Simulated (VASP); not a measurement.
Wanted: the native input for a VASP 6.6.1 run.

| Item | Value |
| --- | --- |
| Task | single point |
| Functional | PBEsol |
| Potentials or basis | VASP PAW PBE potentials, release 64 (Mg, Se) |
| Cutoff | 600 eV |
| k mesh | 10 × 10 × 10 |
| Occupations | fermi-dirac, width 0.01 eV |
| Spin | no spin polarisation |
| Dipole correction | no |
| Further INCAR settings | ALGO = Normal; EDIFF = 1e-06; NBANDS = 11 |

The structure of MgSe lies in POSCAR:

```
MgSe
1.0
    0.0000000000      2.7337235204      2.7337235204
    2.7337235204      0.0000000000      2.7337235204
    2.7337235204      2.7337235204      0.0000000000
Mg Se
1 1
Direct
    0.0000000000      0.0000000000      0.0000000000
    0.5000000000      0.5000000000      0.5000000000
```

The input as run:

INCAR

```
SYSTEM = MgSe
PREC = Accurate ; ENCUT = 600
EDIFF = 1E-6 ; ISMEAR = -1
SIGMA = 0.01 ; LREAL = .FALSE.
LASPH = .TRUE. ; NELM = 120
ALGO = Normal ; ISIF = 2
LWAVE = .FALSE. ; LCHARG = .FALSE.
GGA = PS ; NBANDS = 11
GGA_COMPAT = .FALSE.
```

KPOINTS

```
regular mesh
0
G
  10 10 10
  0 0 0
```

Potentials or basis: VASP PAW PBE potentials, release 64 (Mg, Se).

The run is started by

```bash
$ cat potpaw_PBE.64/Mg/POTCAR potpaw_PBE.64/Se/POTCAR > POTCAR
$ mpirun -np 1 vasp_std > vasp.out
```

It gave:

```yaml
Pressure: -0.7 GPa
Band_gap_on_the_k_mesh: 1.75 eV (least direct gap 2.44 eV)
```

Caveat: the PAW data sets were made with another functional, which shifts forces and pressure a little.

Run time: 18 s on 1 thread of Intel Xeon 8259CL (shared host), peak memory 0.19 GiB.
